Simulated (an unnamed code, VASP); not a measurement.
**Fe2Pt: VASP beside the unnamed code**

```xyz
3
Lattice="2.5794 0.0000 0.0000 -1.2897 2.2338 0.0000 0.0000 0.0000 6.1891" Properties=species:S:1:pos:R:3 pbc="T T T"
Fe    0.0000    1.4892    3.9907
Fe    1.2897    0.7446    2.1984
Pt    0.0000    0.0000    0.0000
```

Alike in both runs: functional PBEsol; k mesh 18 × 18 × 8; occupations gaussian, width 0.1 eV; no spin polarisation.

The unnamed code relaxed the structure, and its values are those at the end. VASP's run is a single point on that final structure, the one shown.

|  | VASP | unnamed code |
| --- | --- | --- |
| version | VASP 6.6.1 | unnamed code |
| potentials or method | VASP PAW PBE potentials, release 64 (Fe, Pt) | scalar-relativistic, plane waves, PAW |
| plane-wave cutoff (eV) | 520 | 420 |
| valence electrons in the cell | 26 | 50 |

VASP gave:

* gap on the k mesh at the Fermi level (eV): none
* pressure (GPa): -0.4

Estimate the unnamed code's values.

gap on the k mesh at the Fermi level (eV): none; pressure (GPa): 0.0.

VASP's potentials were made for PBE, not for PBEsol. A gap of «none» marks a metal or a gap that the smearing closes. The functional is the same, so the differences come from potentials, cutoffs and numerics. VASP's potentials hold 26 valence electrons a cell and the unnamed code's 50, so a difference there can come from the potentials and not from the codes.

Spin-orbit coupling is off throughout.

Run times:

|  | VASP | unnamed code |
| --- | --- | --- |
| wall time | not given | 201 s |
| run on | 1 core | 1 thread |
| processor | Intel Xeon Platinum 8559C (Emerald Rapids) | Intel Xeon at 2.5 GHz (Skylake/Cascade Lake) |
| launch command | `mpirun -np 1 vasp_std > vasp.out` | `dft run input.yaml --threads 1 --pin off --max-ram 2560MiB --backend cpu --events-out ev --progress --plain --runs-dir out` |

Each time is that of a single run on a shared host, so it is rough. The unnamed code's time covers its whole relaxation, of 7 steps. The unnamed code was a development build.
